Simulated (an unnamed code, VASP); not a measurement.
## MnO2 in VASP and in the unnamed code

File INCAR:

```
SYSTEM = MnO2
ALGO     = Normal         ! electronic algorithm
EDIFF    = 1E-6           ! SCF threshold, eV
ENCUT    = 700            ! plane-wave cutoff, eV
GGA      = PS             ! functional
GGA_COMPAT= .False.      
ISIF     = 2              ! what is computed and relaxed
ISMEAR   = -1             ! smearing method
ISPIN    = 2              ! spin polarisation
LASPH    = .True.         ! aspherical terms in the spheres
LCHARG   = .True.         ! write CHGCAR
LELF     = .True.         ! ELF
LMAXMIX  = 4              ! l up to which the mixer works
LORBIT   = 11             ! projections on sites
LREAL    = .False.        ! projectors in reciprocal space
LVHAR    = .True.       
LWAVE    = .False.        ! write WAVECAR
MAGMOM   = 4 0 0          ! initial moments
NBANDS   = 24             ! bands
NELM     = 200            ! most SCF steps
PREC     = Accurate       ! precision mode
SIGMA    = 0.05           ! smearing width, eV
```

KPOINTS

```
k-points
0
Gamma
  11 11 6
  0 0 0
```

Contents of POSCAR:

```
MnO2
1.0
    2.8374059371      0.0000000000      0.0000000000
   -1.4187029685      2.4572656224      0.0000000000
    0.0000000000      0.0000000000      4.5704914233
Mn O
1 2
Direct
    0.0000000000      0.0000000000      0.5000000000
    0.3333333333      0.6666666667      0.7062925700
    0.6666666667      0.3333333333      0.2937074300
```

Contents of input.yaml:

```yaml
crystal:
  lattice:
    - [2.8374059371, 0.0, 0.0]
    - [-1.4187029685, 2.4572656224, 0.0]
    - [0.0, 0.0, 4.5704914233]
  atoms:
    - { symbol: Mn, position: [0.0, 0.0, 0.5], spin: 4.0 }
    - { symbol: O, position: [0.3333333333, 0.6666666667, 0.70629257] }
    - { symbol: O, position: [0.6666666667, 0.3333333333, 0.29370743] }
hamiltonian:
  xc: pbesol
  pseudopotentials: { kind: paw }
magnetization:
  spin_polarized: true
kpoints:
  mp_grid: { grid: [11, 11, 6] }
scf:
  occupations: { method: fermi_dirac, width: 0.05 }
output:
  forces: true
  stress: true
  eigenvalues: true
```

Alike in both runs: task single point; functional PBEsol; k mesh 11 × 11 × 6; occupations fermi-dirac, width 0.05 eV; collinear spin.

```csv
,VASP,unnamed code
version,VASP 6.6.1,unnamed code
potentials or method,"VASP PAW PBE potentials, release 64 (Mn_sv, O)",unnamed-code PAW
plane-wave cutoff (eV),700,420
valence electrons in the cell,27,27
```

The unnamed code gave:

```
gap on the k mesh at the Fermi level (eV)                     : 0.66
least direct gap on the mesh (eV)                             : 0.71
pressure (GPa)                                                : 2.0
traceless stress, the component that is largest in VASP (GPa) : 0.40
rms of the force components (eV/Å)                            : 0.062
net moment per atom (μB)                                      : 1.00
size of the moment on the site where the two differ most (μB) : 2.46
```

Problem. Estimate VASP's values.

Solution. gap on the k mesh at the Fermi level (eV): 0.64; least direct gap on the mesh (eV): 0.69; pressure (GPa): 1.7; traceless stress, the component that is largest in VASP (GPa): 0.22; rms of the force components (eV/Å): 0.057; net moment per atom (μB): 1.00; size of the moment on the site where the two differ most (μB): 2.71.

VASP's potentials were made for PBE, not for PBEsol. Site moments also hang on the region over which each program counts them. Atom by atom the forces differ by 0.005 eV/Å (rms over components).

Noted on the unnamed code's run: odd divisions of the mesh miss points on the zone boundary, where band edges often lie, so the gap on the mesh can be too wide.

Cost of the runs:

|  | VASP | unnamed code |
| --- | --- | --- |
| wall time | not given | 4.2 s |
| run on | 1 core | 2 threads |
| processor | AMD EPYC 7R43 (Zen 3) | Arm Neoverse V2 |
| launch command | `mpirun -np 1 vasp_std > vasp.out` | `dft run input.yaml --threads 2 --pin off --max-ram 5632MiB --backend cpu --events-out ev --progress --plain --runs-dir out` |

Each time is that of a single run on a host shared with other jobs, which can slow it. A time includes anything else that the run computed. The unnamed code was a development build.
